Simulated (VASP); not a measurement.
Write the native input for VASP 6.6.1 that does the following.

```
Task                   : relaxation of cell and atoms
Functional             : PBE
Potentials or basis    : VASP PAW PBE potentials, release 64 (Sn_d, Te, Se)
Cutoff                 : 600 eV
k mesh                 : 6 × 6 × 6
Occupations            : gaussian, width 0.1 eV
Spin                   : no spin polarisation
Dipole correction      : no
Further INCAR settings : ALGO = Normal; EDIFF = 1e-06; IBRION = 2; EDIFFG = -0.04; NSW = 90; ISIF = 3
```

The structure of Sn2Te3Se lies in POSCAR:

```
Sn2Te3Se
1.0
    2.8906893463      1.6689402723      6.0963405287
   -2.8906893463      1.6689402723      6.0963405287
    0.0000000000     -3.3378805445      6.0963405287
Sn Te Se
2 3 1
Direct
    0.6583349532      0.6583349532      0.6583349532
    0.3416650468      0.3416650468      0.3416650468
    0.0000000000      0.0000000000      0.0000000000
    0.8291622757      0.8291622757      0.8291622757
    0.1708377243      0.1708377243      0.1708377243
    0.5000000000      0.5000000000      0.5000000000
```

The cell was generated, and may not be a known phase.

The input as run:

INCAR

```
ALGO = Normal
EDIFF = 1E-6
EDIFFG = -0.04
ENCUT = 600
GGA = PE
IBRION = 2
ISIF = 3
ISMEAR = 0
LASPH = True
LCHARG = False
LREAL = False
LWAVE = False
NELM = 100
NSW = 90
PREC = Accurate
SIGMA = 0.1
```

KPOINTS

```
k-points
0
Gamma
  6 6 6
```

Potentials or basis: VASP PAW PBE potentials, release 64 (Sn_d, Te, Se).

The run is started by

```console
$ cat potpaw_PBE.64/Sn_d/POTCAR potpaw_PBE.64/Te/POTCAR potpaw_PBE.64/Se/POTCAR > POTCAR
$ mpirun -np 1 vasp_std > vasp.out
```

It gave:

```yaml
Relaxed_volume: 29.22 Å³/atom
Relaxed_cell: a = 6.984 Å, b = 6.984 Å, c = 6.984 Å, α = 48.51°, β = 48.51°, γ = 48.51°
Space_group_after_relaxing_to_0.1_Å: R-3m (No. 166)
Energy_gained_by_relaxing: 1.9 meV/atom
Ionic_steps: 5
Pressure_after_relaxing: 0.0 GPa
Largest_force_after_relaxing: 0.035 eV/Å
Band_gap_on_the_k_mesh: zero (bands 26 and 27 overlap by 1.75 eV)
```

Caveat: spin-orbit coupling is left out, which moves the levels of the heavy elements.

Wall time 33 min on 1 thread of Intel Xeon 8259CL, on a shared host, peak memory 0.54 GiB.
